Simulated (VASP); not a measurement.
Input of a VASP 6.6.1 run:

The input INCAR:

```
SYSTEM = Be
PREC = Accurate
ENCUT = 600
EDIFF = 1E-7
ISMEAR = -1
SIGMA = 0.05
LREAL = .False.
LASPH = .True.
NELM = 120
ALGO = Normal
ISIF = 3
LWAVE = .False.
LCHARG = .False.
GGA = PE
IBRION = 2
NSW = 60
EDIFFG = -0.005
GGA_COMPAT = .False.
NELMIN = 4
```

File KPOINTS:

```
Automatic mesh
0
Gamma
  23 23 23
  0 0 0
```

File POSCAR:

```
Be
1.0
    0.0000000000      1.5814258346      1.5814258346
    1.5814258346      0.0000000000      1.5814258346
    1.5814258346      1.5814258346      0.0000000000
Be
1
Direct
    0.0000000000      0.0000000000      0.0000000000
```

Potentials or basis: VASP PAW PBE potentials, release 64 (Be).

Run with:

```console
$ cat potpaw_PBE.64/Be/POTCAR > POTCAR
$ mpirun -np 1 vasp_std > vasp.out
```

Question: What does it give for the relaxed cell?

Answer: a = 2.234 Å, b = 2.234 Å, c = 2.234 Å, α = 60.00°, β = 60.00°, γ = 60.00°.

Question: Estimate the space group after relaxing (to 0.1 Å).

Answer: Fm-3m (No. 225).

Question: Predict the relaxed volume.

Answer: 7.88 Å³/atom.

Final structure:
```cif
data_structure
_symmetry_space_group_name_H-M 'P 1'
_symmetry_Int_Tables_number 1
_cell_length_a 2.2339
_cell_length_b 2.2339
_cell_length_c 2.2339
_cell_angle_alpha 60.000
_cell_angle_beta 60.000
_cell_angle_gamma 60.000
_cell_volume 7.88
loop_
_atom_site_label
_atom_site_type_symbol
_atom_site_fract_x
_atom_site_fract_y
_atom_site_fract_z
_atom_site_occupancy
Be1 Be 0.00000 0.00000 0.00000 1
```

Time and hardware: the PBE cell relaxation behind this needed 28 s of wall time on one MPI rank of Intel Xeon (Emerald Rapids). The host was shared with other jobs, which can slow a run.
